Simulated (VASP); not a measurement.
Wanted: the native input for a VASP 6.6.1 run.

```
Task                   : relaxation of cell and atoms
Functional             : PBE
Potentials or basis    : VASP PAW PBE potentials, release 64 (Zr_sv, Si)
Cutoff                 : 600 eV
k mesh                 : 4 × 4 × 4
Occupations            : gaussian, width 0.2 eV
Spin                   : no spin polarisation
Dipole correction      : no
Further INCAR settings : ALGO = Normal; EDIFF = 1e-06; IBRION = 2; EDIFFG = -0.08; NSW = 36; ISIF = 3
```

The structure of ZrSi2 lies in POSCAR:

```
ZrSi2
1.0
    4.0543912500     -2.2991771900      0.0000000000
    4.0543912500      2.2991771900      0.0000000000
    0.0000000000      0.0000000000      4.4778985900
Zr Si
2 4
Direct
    0.7799999900      0.2200000100      0.7500000000
    0.2200000100      0.7799999900      0.2500000000
    0.8900000000      0.4500000000      0.2500000000
    0.5500000000      0.1100000000      0.2500000000
    0.4500000000      0.8900000000      0.7500000000
    0.1100000000      0.5500000000      0.7500000000
```

The cell was generated, and may not be a known phase.

One way to write it, as run:

INCAR

```
PREC = Accurate
ENCUT = 600
EDIFF = 1E-6
ISMEAR = 0
SIGMA = 0.2
LREAL = False
LASPH = True
NELM = 60
ALGO = Normal
ISIF = 3
LWAVE = False
LCHARG = False
GGA = PE
IBRION = 2
NSW = 36
EDIFFG = -0.08
```

KPOINTS

```
regular mesh
0
Gamma
  4 4 4
```

Potentials or basis: VASP PAW PBE potentials, release 64 (Zr_sv, Si).

Command:

```sh
$ cat potpaw_PBE.64/Zr_sv/POTCAR potpaw_PBE.64/Si/POTCAR > POTCAR
$ mpirun -np 1 vasp_std > vasp.out
```

Results of the run:

```yaml
Relaxed_volume: 16.48 Å³/atom
Relaxed_cell: a = 5.140 Å, b = 5.140 Å, c = 4.626 Å, α = 90.00°, β = 90.00°, γ = 54.01°
Space_group_after_relaxing_to_0.1_Å: I4/mmm (No. 139)
Energy_gained_by_relaxing: 377.5 meV/atom
Ionic_steps: 16
Pressure_after_relaxing: 0.2 GPa
Largest_force_after_relaxing: 0.041 eV/Å
Band_gap_on_the_k_mesh: zero (bands 20 and 21 overlap by 1.08 eV)
```

Caveat: the k points lie up to 0.38 Å⁻¹ apart in the final cell, too coarse for converged energies and pressures of a metal; the volume moved by over 15 % at a fixed basis, so the end points are rough; the relaxation stopped at a loose force limit of 0.08 eV/Å, so its end isn't a converged minimum.

Run time: 8.8 min on 1 thread of AMD EPYC 7R13 Processor (Zen 3), on a shared host, peak memory 0.22 GiB.
